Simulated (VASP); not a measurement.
# Cr (Cmcm) in VASP: relaxation of cell and atoms with PBEsol

Aim: the relaxation of cell and atoms of Cr with PBEsol.

All numbers are computed with VASP 6.6.1; they aren't measurements. Logs are shortened: lines on timing, memory, paths and dates and some standing lists are left out, and cuts for length are marked.

## (1) The cell of the first run

The structure is orthorhombic, space group Cmcm (No. 63). Conventional cell: a = 2.294 Å, b = 4.934 Å, c = 4.064 Å, α = 90.00°, β = 90.00°, γ = 90.00°. Within 3.0 Å of Cr (site symmetry m2m) lie 12 Cr at 2.29 to 2.72 Å.

## (2) Relaxation of cell and atoms, PBEsol

Input file INCAR:

```
ALGO = Normal
EDIFF = 1E-6
EDIFFG = -0.005
ENCUT = 600
GGA = PS
IBRION = 2
ISIF = 3
ISMEAR = 0
LASPH = T
LCHARG = F
LREAL = F
LWAVE = F
NELM = 100
NSW = 100
PREC = Accurate
SIGMA = 0.1
```

Input file KPOINTS:

```
k-points
0
Gamma
  20 20 10
```

Input file POSCAR:

```
Cr
1.0
    1.1470505050     -2.4670251200      0.0000000000
    1.1470505050      2.4670251200      0.0000000000
    0.0000000000      0.0000000000      4.0643107400
Cr
2
Direct
    0.1294674200      0.8705325800      0.7500000000
    0.8705325800      0.1294674200      0.2500000000
```

Potentials or basis: VASP PAW PBE potentials, release 64 (Cr_pv).

Launch:

```
> cat potpaw_PBE.64/Cr_pv/POTCAR > POTCAR
> mpirun -np 1 vasp_std > vasp.out
```

OUTCAR:

```text
EDIFF = 1E-6
   EDIFFG = -0.005
   ENCUT = 600
   GGA = PS
   IBRION = 2
   ISIF = 3
   ISMEAR = 0
   LASPH = T
   LREAL = F
   NELM = 100
   NSW = 100
   PREC = Accurate

 ion  position               nearest neighbor table
   1  0.129  0.871  0.750-   2 2.40   2 2.40   2 2.62   2 2.62   2 2.62   2 2.62
   2  0.871  0.129  0.250-   1 2.40   1 2.40   1 2.62   1 2.62   1 2.62   1 2.62

  LATTYP: Found a base centered orthorhombic cell.
 ALAT       =     2.2941010100
 B/A-ratio  =     2.1507554456
 C/A-ratio  =     1.7716354782

  Lattice vectors:

 A1 = (   1.1470505050,  -2.4670251200,   0.0000000000)
 A2 = (   1.1470505050,   2.4670251200,   0.0000000000)
 A3 = (   0.0000000000,   0.0000000000,   4.0643107400)

Analysis of symmetry for initial positions (statically):
=====================================================================
 Subroutine PRICEL returns:
 Original cell was already a primitive cell.

 Routine SETGRP: Setting up the symmetry group for a
 base centered orthorhombic supercell.

 Subroutine GETGRP returns: Found  8 space group operations
 (whereof  4 operations were pure point group operations)
 out of a pool of  8 trial point group operations.

The static configuration has the point symmetry C_2h.
 The point group associated with its full space group is D_2h.

Analysis of symmetry for dynamics (positions and initial velocities):
=====================================================================
 Subroutine PRICEL returns:
 Original cell was already a primitive cell.

 Routine SETGRP: Setting up the symmetry group for a
 base centered orthorhombic supercell.

 Subroutine GETGRP returns: Found  8 space group operations
 (whereof  4 operations were pure point group operations)
 out of a pool of  8 trial point group operations.

The dynamic configuration has the point symmetry C_2h.
 The point group associated with its full space group is D_2h.

 Subroutine INISYM returns: Found  8 space group operations
 (whereof  4 operations are pure point group operations),
 and found     1 'primitive' translations

----------------------------------------------------------------------------------------

                                     Primitive cell

  volume of cell :      23.0024

  direct lattice vectors                    reciprocal lattice vectors
     1.147050505 -2.467025120  0.000000000     0.435900597 -0.202673250  0.000000000
     1.147050505  2.467025120  0.000000000     0.435900597  0.202673250  0.000000000
     0.000000000  0.000000000  4.064310740     0.000000000  0.000000000  0.246044179

  length of vectors
     2.720650254  2.720650254  4.064310740     0.480713820  0.480713820  0.246044179

  position of ions in fractional coordinates (direct lattice)
     0.129467420  0.870532580  0.750000000
     0.870532580  0.129467420  0.250000000

  ion indices of the primitive-cell ions
   primitive index   ion index
                 1           1
                 2           2

----------------------------------------------------------------------------------------

 KPOINTS: k-points

Automatic generation of k-mesh.
 Grid dimensions read from file:
 generate k-points for:   20   20   10

 Generating k-lattice:

  Cartesian coordinates                     Fractional coordinates (reciprocal lattice)
     0.021795030 -0.010133663  0.000000000     0.050000000 -0.000000000  0.000000000
     0.021795030  0.010133663  0.000000000    -0.000000000  0.050000000  0.000000000
     0.000000000  0.000000000  0.024604418     0.000000000  0.000000000  0.100000000

  Length of vectors
     0.024035691  0.024035691  0.024604418

  Shift w.r.t. Gamma in fractional coordinates (k-lattice)
     0.000000000  0.000000000  0.000000000

 Subroutine IBZKPT returns following result:
 ===========================================

 Found    666 irreducible k-points:

 Following reciprocal coordinates:
            Coordinates               Weight
  0.000000  0.000000  0.000000      1.000000
  0.050000  0.000000  0.000000      4.000000
  0.100000  0.000000  0.000000      4.000000
  0.150000  0.000000  0.000000      4.000000
  0.200000  0.000000  0.000000      4.000000
  0.250000  0.000000  0.000000      4.000000
[... 16 lines left out ...]
 -0.400000  0.050000  0.000000      4.000000
 -0.350000  0.050000  0.000000      4.000000
 [... further k-points ...]
   k-points           NKPTS =    666   k-points in BZ     NKDIM =    666   number of bands    NBANDS=     16
   number of dos      NEDOS =    301   number of ions     NIONS =      2
   total plane-waves  NPLWV =  18432
   dimension x,y,z NGX =    24 NGY =   24 NGZ =   32
   dimension x,y,z NGXF=    48 NGYF=   48 NGZF=   64
   ions per type =               2
   NGX,Y,Z   is equivalent  to a cutoff of  14.67, 14.67, 13.09 a.u.
   NGXF,Y,Z  is equivalent  to a cutoff of  29.33, 29.33, 26.18 a.u.
 SYSTEM =  unknown system
   PREC   = accura    normal or accurate (medium, high low for compatibility)
   ISTART =      0    job   : 0-new  1-cont  2-samecut
   ICHARG =      2    charge: 1-file 2-atom 10-const
   ISPIN  =      1    spin polarized calculation?
   LNONCOLLINEAR =      F non collinear calculations
   LSORBIT =      F    spin-orbit coupling
   LASPH  =      T    aspherical Exc in radial PAW
   ENCUT  =  600.0 eV  44.10 Ry    6.64 a.u.   5.43  5.43  8.12*2*pi/ulx,y,z
   NELM   =    100;   NELMIN=  2; NELMDL= -5     # of ELM steps
   EDIFF  = 0.1E-05   stopping-criterion for ELM
   LREAL  =      F    real-space projection
   EDIFFG = -.5E-02   stopping-criterion for IOM
   NSW    =    100    number of steps for IOM
   IBRION =      2    ionic relax: 0-MD 1-quasi-New 2-CG
   NFREE  =      1    steps in history (QN), initial steepest desc. (CG)
   ISIF   =      3    stress and relaxation
   ISYM   =      2    0-nonsym 1-usesym 2-fastsym
   POTIM  = 0.5000    time-step for ionic-motion
   TEBEG  =    0.0;   TEEND  =   0.0 temperature during run
   PSTRESS=    0.0 pullay stress
   NELECT =      24.0000    total number of electrons
   NUPDOWN=      -1.0000    fix difference up-down
   EMIN   =  10.00;   EMAX   =-10.00  energy-range for DOS
   EFERMI =   0.00;   METHOD = LEGACY
   ISMEAR =     0;   SIGMA  =   0.10  broadening in eV -4-tet -1-fermi 0-gaus
   EFERMI_NEDOS =   21; number of points for ismear=-14 and -15
   IALGO  =     38    algorithm
   IMIX   =      4    mixing-type and parameters
     AMIX     =   0.40;   BMIX     =  1.00
     AMIX_MAG =   1.60;   BMIX_MAG =  1.00
  volume/ion in A,a.u.               =      11.50        77.61
  Fermi-wavevector in a.u.,A,eV,Ry     =   1.660431  3.137760 37.511698  2.757032
  Thomas-Fermi vector in A             =   2.747669
   LORBIT       =      0    0 simple, 1 ext, 2 COOP (PROOUT), +10 PAW based schemes
   GGA     = PS    functional components
   LHFCALC =     F    Hartree Fock is set to
   AEXX    =    0.0000 exact exchange contribution
   IVDW    =     0    specifies the selected vdW correction
   LEPSILON=     F    determine dielectric tensor
   LRPA    =     F    only Hartree local field effects (RPA)
 conjugate gradient relaxation of ions
 non-spin polarized calculation
 Gauss-broadening in eV      SIGMA  =   0.10
  energy-cutoff  :      600.00
  volume of cell :       23.00
 maximum number of plane-waves:       788
 NGX is ok and might be reduce to    24
   NGX = 11   NGY = 11   NGZ = 17

--------------------------------------- Ionic step        1  -------------------------------------------

 number of electron      23.9999990 magnetization

 Free energy of the ion-electron system (eV)
  ---------------------------------------------------
  ext. energy  EPLUGINS =         0.00000000
  ---------------------------------------------------
  free energy    TOTEN  =       -19.81650224 eV

  energy without entropy =      -19.80160557  energy(sigma->0) =      -19.80905391

------------------------ aborting loop because EDIFF is reached ----------------------------------------

  FORCE on cell =-STRESS in cart. coord.  units (eV):
  Direction    XX          YY          ZZ          XY          YZ          ZX
  --------------------------------------------------------------------------------------
  -------------------------------------------------------------------------------------
  Total       -0.4631978     -0.6843131      0.1360040      0.0000000      0.0000000      0.0000000
  in kB      -32.2629516    -47.6642138      9.4730387      0.0000000      0.0000000      0.0000000
  external PRESSURE =     -23.4847089 kB  Pullay stress =       0.0000000 kB
[... 89 lines left out ...]
  FREE ENERGIE OF THE ION-ELECTRON SYSTEM (eV)
  ---------------------------------------------------
  free  energy   TOTEN  =       -19.8237102696 eV

  energy  without entropy=      -19.8080160457  energy(sigma->0) =      -19.81586316

[... ionic steps 4 to 20 ...]

--------------------------------------- Ionic step       21  -------------------------------------------

 number of electron      24.0000007 magnetization

------------------------ aborting loop because EDIFF is reached ----------------------------------------

  FORCE on cell =-STRESS in cart. coord.  units (eV):
  Direction    XX          YY          ZZ          XY          YZ          ZX
  --------------------------------------------------------------------------------------
  -------------------------------------------------------------------------------------
  Total       -0.0215904     -0.0204950     -0.0222188      0.0000000      0.0000000      0.0000000
  in kB       -1.5182783     -1.4412456     -1.5624727      0.0000000      0.0000000      0.0000000
  external PRESSURE =      -1.5073322 kB  Pullay stress =       0.0000000 kB
[... 57 lines left out ...]
  energy  without entropy=      -19.8231803047  energy(sigma->0) =      -19.83093228

--------------------------------------- Ionic step       23  -------------------------------------------

 number of electron      24.0000007 magnetization

 Free energy of the ion-electron system (eV)
  ---------------------------------------------------
  ext. energy  EPLUGINS =         0.00000000
  ---------------------------------------------------
  free energy    TOTEN  =       -19.83868423 eV

  energy without entropy =      -19.82317975  energy(sigma->0) =      -19.83093199

 E-fermi :  10.9683     XC(G=0): -13.8899

 val. band max:       10.9677869012   @ k =  -0.3500   0.1000   0.3000
 cond. band min:      10.9683123958   @ k =   0.5000   0.1500   0.4000
 fundamental gap:      0.0005254946
 Fermi energy:        10.9682623149

 k-point     1 :       0.0000    0.0000    0.0000
  band No.  band energies     occupation
      1     -32.3237      2.00000
      2     -31.7073      2.00000
      3     -31.5177      2.00000
      4     -31.4374      2.00000
      5     -31.2482      2.00000
      6     -31.2121      2.00000
[... 8 lines left out ...]
     15      12.0692      0.00000
     16      12.6193      0.00000
[... 420 lines left out ...]
  band No.  band energies     occupation
      1     -32.1910      2.00000
      2     -32.0734      2.00000
      3     -32.0250      2.00000
      4     -31.7793      2.00000
      5     -31.6019      2.00000
      6     -31.4781      2.00000
[... 8 lines left out ...]
     15      12.2646      0.00000
     16      12.6896      0.00000

 [... further k-points ...]

------------------------ aborting loop because EDIFF is reached ----------------------------------------

  FORCE on cell =-STRESS in cart. coord.  units (eV):
  Direction    XX          YY          ZZ          XY          YZ          ZX
  --------------------------------------------------------------------------------------
  -------------------------------------------------------------------------------------
  Total       -0.0003634     -0.0010563      0.0024629      0.0000000      0.0000000      0.0000000
  in kB       -0.0255574     -0.0742983      0.1732359      0.0000000      0.0000000      0.0000000
  external PRESSURE =       0.0244601 kB  Pullay stress =       0.0000000 kB
[... 17 lines left out ...]
  FREE ENERGIE OF THE ION-ELECTRON SYSTEM (eV)
  ---------------------------------------------------
  free  energy   TOTEN  =       -19.8386842322 eV

  energy  without entropy=      -19.8231797547  energy(sigma->0) =      -19.83093199

 reached required accuracy - stopping structural energy minimisation
```

Wall time 49 min (1 thread of Intel Xeon Platinum 8375C at 2.90GHz (Ice Lake), shared host); peak memory 0.41 GiB.

Results:

| Property | Result |
| --- | --- |
| Free energy | -19.8387 eV |
| Relaxed volume | 11.39 Å³/atom |
| Relaxed cell | a = 2.657 Å, b = 2.657 Å, c = 4.180 Å, α = 90.00°, β = 90.00°, γ = 129.48° |
| Space group after relaxing (to 0.05 Å) | Cmcm (No. 63) |
| Energy gained by relaxing | 11.1 meV/atom |
| Ionic steps | 23 |
| Pressure after relaxing | 0.0 GPa |
| Largest force after relaxing | 0.004 eV/Å |
| Band gap on the k mesh | zero (band 12 reaches 11.43 eV, above the bottom of band 13 at 10.45 eV) |

Forces on the atoms (eV/Å):
```
Cr   0.000 -0.004  0.000
Cr   0.000  0.004  0.000
```

Step by step:
| step | energy change (eV) | largest force (eV/Å) | pressure (GPa) | volume (Å³) |
| --- | --- | --- | --- | --- |
| 1 | 0.0000 | 0.1605 | -2.35 | 23.00 |
| 2 | -0.0063 | 0.1645 | 4.04 | 22.44 |
| 3 | -0.0072 | 0.1625 | 2.31 | 22.59 |
| 4 | -0.0155 | 0.1431 | 0.95 | 22.69 |
| 5 | -0.0188 | 0.1119 | -0.57 | 22.83 |
| 6 | -0.0189 | 0.1182 | -0.39 | 22.81 |
| 7 | -0.0205 | 0.0858 | 0.23 | 22.75 |
| 8 | -0.0212 | 0.0266 | 1.36 | 22.65 |
| 9 | -0.0219 | 0.0025 | 0.64 | 22.73 |
| 10 | -0.0220 | 0.0147 | 0.18 | 22.76 |
| 11 | -0.0220 | 0.0122 | 0.35 | 22.76 |
| 12 | -0.0221 | 0.0068 | 0.02 | 22.77 |
| 13 | -0.0221 | 0.0013 | -0.07 | 22.79 |
| 14 | -0.0221 | 0.0099 | -0.57 | 22.82 |
| 15 | -0.0221 | 0.0013 | -0.17 | 22.80 |
| 16 | -0.0222 | 0.0023 | -0.05 | 22.79 |
| 17 | -0.0222 | 0.0047 | 0.14 | 22.77 |
| 18 | -0.0222 | 0.0044 | 0.06 | 22.77 |
| 19 | -0.0222 | 0.0056 | 0.04 | 22.77 |
| 20 | -0.0222 | 0.0052 | 0.10 | 22.77 |
| 21 | -0.0222 | 0.0041 | -0.15 | 22.78 |
| 22 | -0.0222 | 0.0043 | -0.05 | 22.78 |
| 23 | -0.0222 | 0.0043 | 0.00 | 22.78 |

Final structure:
```yaml
crystal:
  lattice:
    - [1.13386, -2.40308, 0.00000]
    - [1.13386, 2.40308, 0.00000]
    - [0.00000, 0.00000, 4.17988]
  atoms:
    - { symbol: Cr, position: [0.13988, 0.86012, 0.75000] }
    - { symbol: Cr, position: [0.86012, 0.13988, 0.25000] }
```

Caveat: the PAW data sets were made with another functional, which shifts forces and pressure a little; the run has no spin polarisation.
